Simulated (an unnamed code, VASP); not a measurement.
LiZnF3: VASP beside the unnamed code

```xyz
10
Lattice="2.6200 1.5126 4.7226 -2.6200 1.5126 4.7226 0.0000 -3.0253 4.7226" Properties=species:S:1:pos:R:3 pbc="T T T"
Li    0.0000    0.0000    3.5419
Li    0.0000    0.0000   10.6258
Zn    0.0000    0.0000    0.0000
Zn    0.0000    0.0000    7.0839
F     0.9272   -1.4194    8.2645
F    -1.6928   -0.0933    8.2645
F    -0.7656   -1.5126    5.9032
F     0.7656    1.5126    8.2645
F    -0.9272    1.4194    5.9032
F     1.6928    0.0933    5.9032
```

Change from the starting cell: species swapped into the FeCO3 type (R-3c, No. 167).

Alike in both runs: functional PBE; k mesh 3 × 3 × 3; occupations gaussian, width 0.15 eV; no spin polarisation.

The unnamed code relaxed the structure, and its values are those at the end. VASP's run is a single point on that final structure, the one shown.

|  | VASP | unnamed code |
| --- | --- | --- |
| version | VASP 6.6.1 | unnamed code |
| potentials or method | VASP PAW PBE potentials, release 64 (Li_sv, Zn, F), cutoff 520 eV | scalar-relativistic, plane waves, PAW |
| valence electrons in the cell | 72 | 72 |

The unnamed code gave:

| Quantity | Value |
| --- | --- |
| gap on the k mesh at the Fermi level (eV) | 4.21 |
| least direct gap on the mesh (eV) | 4.21 |
| rms of the force components (eV/Å) | 0.000 |

Question: Which values does VASP return?

Answer: gap on the k mesh at the Fermi level (eV): 4.15; least direct gap on the mesh (eV): 4.15; rms of the force components (eV/Å): 0.009.

The functional is the same, so the differences come from potentials, cutoffs and numerics.

The k mesh is coarse, so the values compare programs but aren't converged. Noted on VASP's run: the cutoff is short for stress, so the pressure is rough.

Run times:

- unnamed code: 19 s of wall time on 1 thread of an Arm Neoverse V2, started by `dft run input.yaml --threads 1 --pin off --max-ram 2560MiB --backend cpu --events-out ev --progress --plain --runs-dir out`.

Each run was timed once on a shared host, so it is rough. The unnamed code's time covers its whole relaxation, of 8 steps. The unnamed code was a development build.
